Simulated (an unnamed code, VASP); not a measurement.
## One calculation of YbOs3, two programs

The input INCAR:

```
PREC     = Accurate       # precision mode
ENCUT    = 690            # plane-wave cutoff, eV
EDIFF    = 1E-6           # SCF threshold, eV
ISMEAR   = 0              # smearing method
SIGMA    = 0.05           # smearing width, eV
LREAL    = False          # projectors in reciprocal space
LASPH    = True           # aspherical terms in the spheres
NELM     = 300            # most SCF steps
ALGO     = All            # electronic algorithm
ISIF     = 2              # what is computed and relaxed
LWAVE    = False          # write WAVECAR
LCHARG   = False          # write CHGCAR
GGA      = PE             # functional
NBANDS   = 32             # bands
GGA_COMPAT= False        
LMAXMIX  = 6              # l up to which the mixer works
ISEARCH  = 1            
KPAR     = 4
```

Contents of KPOINTS:

```
regular mesh
0
Gamma
  8 8 8
```

File POSCAR:

```
YbOs3
1.0
    3.9583925392      0.0000000000      0.0000000000
    0.0000000000      3.9583925392      0.0000000000
    0.0000000000      0.0000000000      3.9583925392
Yb Os
1 3
Direct
    0.0000000000      0.0000000000      0.0000000000
    0.0000000000      0.5000000000      0.5000000000
    0.5000000000      0.5000000000      0.0000000000
    0.5000000000      0.0000000000      0.5000000000
```

Input for the unnamed code:

```yaml
crystal:
  lattice:
    - [3.9583925392, 0.0, 0.0]
    - [0.0, 3.9583925392, 0.0]
    - [0.0, 0.0, 3.9583925392]
  atoms:
    - { symbol: Yb, position: [0.0, 0.0, 0.0] }
    - { symbol: Os, position: [0.0, 0.5, 0.5] }
    - { symbol: Os, position: [0.5, 0.5, 0.0] }
    - { symbol: Os, position: [0.5, 0.0, 0.5] }
basis:
  ecutwfc: 420
  ecutrho_ratio: 4
kpoints:
  mp_grid: { grid: [8, 8, 8] }
hamiltonian:
  xc: pbe
scf:
  occupations: { method: gaussian, width: 0.05 }
output:
  forces: true
  stress: true
  eigenvalues: true
```

Alike in both runs: task single point; functional PBE; k mesh 8 × 8 × 8; occupations gaussian, width 0.05 eV; no spin polarisation.

|  | VASP | unnamed code |
| --- | --- | --- |
| version | VASP 6.6.1 | unnamed code |
| potentials or method | VASP PAW PBE potentials, release 64 (Yb, Os) | scalar-relativistic, plane waves, PAW |
| plane-wave cutoff (eV) | 690 | 420 |
| valence electrons in the cell | 48 | 72 |

The unnamed code gave:

| Item | Value |
| --- | --- |
| gap on the k mesh at the Fermi level (eV) | none |
| pressure (GPa) | 10.5 |

Question: Estimate VASP's values.

Answer: gap on the k mesh at the Fermi level (eV): none; pressure (GPa): 11.2.

A gap of «none» marks a metal or a gap that the smearing closes. VASP's potentials hold 48 valence electrons a cell and the unnamed code's 72, so a difference there can come from the potentials and not from the codes.

Spin-orbit coupling is off throughout.

Run times:

|  | unnamed code | VASP |
| --- | --- | --- |
| wall time | 3.4 s | not given |
| run on | 2 threads | 4 cores (one MPI rank each) |
| processor | Arm Neoverse V2 | Intel Xeon Platinum 8259CL (Skylake/Cascade Lake) |
| launch command | `dft run input.yaml --threads 2 --pin off --max-ram 2662MiB --backend cpu --events-out ev --progress --plain --runs-dir out` | `mpirun -np 4 vasp_std > vasp.out` |

Each time is that of a single run on a host shared with other jobs, which can slow it. A run may also have computed things that aren't shown. The unnamed code was a development build.
